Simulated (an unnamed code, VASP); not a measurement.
BiW in VASP and in the unnamed code

```
Bi W
1.0
     3.43961    0.00000    0.00000
     0.00000    3.43961    0.00000
     0.00000    0.00000    3.43961
Bi W
1 1
Direct
  0.50000 0.50000 0.50000
  0.00000 0.00000 0.00000
```

Alike in both runs: functional PBE; k mesh 16 × 16 × 16; occupations gaussian, width 0.1 eV; no spin polarisation.

The unnamed code relaxed the structure, and its values are those at the end. VASP's run is a single point on that final structure, the one shown.

|  | VASP | unnamed code |
| --- | --- | --- |
| version | VASP 6.6.1 | unnamed code |
| potentials or method | VASP PAW PBE potentials, release 64 (Bi_d, W_sv) | scalar-relativistic, plane waves, PAW |
| plane-wave cutoff (eV) | 520 | 420 |
| valence electrons in the cell | 29 | 29 |

```csv
,VASP,unnamed code,unnamed code less VASP
gap on the k mesh at the Fermi level (eV),none,none,-
pressure (GPa),0.1,0.0,-0.10
```

A gap of «none» marks a metal or a gap that the smearing closes.

Neither program's run includes spin-orbit coupling.

Time and hardware:

|  | VASP | unnamed code |
| --- | --- | --- |
| wall time | not given | 28 s |
| run on | 1 core | 1 thread |
| processor | Intel Xeon Platinum 8259CL (Skylake/Cascade Lake) | Arm Neoverse V1 |
| launch command | `mpirun -np 1 vasp_std > vasp.out` | `dft run input.yaml --threads 1 --pin off --max-ram 2560MiB --backend cpu --events-out ev --progress --plain --runs-dir out` |

Each time is that of a single run on a shared host, so it is rough. The unnamed code's time covers its whole relaxation, of 4 steps. The unnamed code was a development build.
